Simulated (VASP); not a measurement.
Input of a VASP 6.6.1 run:

File INCAR:

```
  PREC = Accurate
  ENCUT = 400
  EDIFF = 1E-6
  ISMEAR = 0
  SIGMA = 0.05
  LREAL = F
  LASPH = T
  NELM = 120
  ALGO = Normal
  ISIF = 2
  LWAVE = F
  LCHARG = F
  LDIPOL = T
  IDIPOL = 3
  DIPOL = 0.5 0.5 0.395
  GGA = PE
  IVDW = 12
  NBANDS = 86
  GGA_COMPAT = F
  NELMDL = -8
```

Contents of KPOINTS:

```
Automatic mesh
0
Gamma
  2 2 1
```

File POSCAR:

```
ZnSe
1.0
    7.9972835124      0.0000000000      0.0000000000
   -3.9986417562      6.9258506830      0.0000000000
    0.0000000000      0.0000000000     24.7018966529
Se Zn
8 8
Direct
    0.5000000000      0.0000000000      0.3238617712
    0.5000000000      0.5000000000      0.3238617712
    0.0000000000      0.0000000000      0.3238617712
    0.0000000000      0.5000000000      0.3238617712
    0.7445186691      0.9893193287      0.4651299333
    0.7458988000      0.4918676095      0.4604431694
    0.2440860399      0.9885397399      0.4649531922
    0.2460014635      0.4916221641      0.4642756072
    0.1666666667      0.8333333333      0.3569045508
    0.1666666667      0.3333333333      0.3569045508
    0.6666666667      0.8333333333      0.3569045508
    0.6666666667      0.3333333333      0.3569045508
    0.4145452542      0.8289113578      0.4331439441
    0.4101840026      0.3244059402      0.4345969232
    0.9158868439      0.8325264493      0.4322602247
    0.9145300575      0.3248273997      0.4345330362
```

Potentials or basis: VASP PAW PBE potentials, release 64 (Se, Zn).

The run is started by

```sh
$ cat potpaw_PBE.64/Se/POTCAR potpaw_PBE.64/Zn/POTCAR > POTCAR
$ mpirun -np 1 vasp_std > vasp.out
```

Question: Predict the largest force.

Answer: 0.350 eV/Å.

Question: Estimate the band gap on the k mesh.

Answer: 1.66 eV.

Question: What does it give for the dispersion energy per atom?

Answer: -0.240 eV.

Forces in eV/Å, atoms in the order of the input:
```
Se   0.003 -0.154  0.289
Se  -0.061 -0.148  0.187
Se  -0.003 -0.155  0.288
Se   0.062 -0.148  0.189
Se  -0.004  0.010  0.010
Se  -0.001 -0.006  0.144
Se   0.010  0.025  0.019
Se  -0.006  0.011  0.012
Zn   0.032  0.090 -0.281
Zn   0.003  0.220 -0.273
Zn  -0.035  0.090 -0.288
Zn  -0.002  0.192 -0.204
Zn   0.003 -0.007 -0.021
Zn   0.028  0.005 -0.021
Zn  -0.003 -0.034 -0.029
Zn  -0.026  0.010 -0.020
```

Caveat: the k points lie up to 0.45 Å⁻¹ apart.

The PBE+D3(BJ) single point behind this (16 atoms in its input) took 18 min on one MPI rank of virtual AMD Turin. The host was shared, so the time is rough.
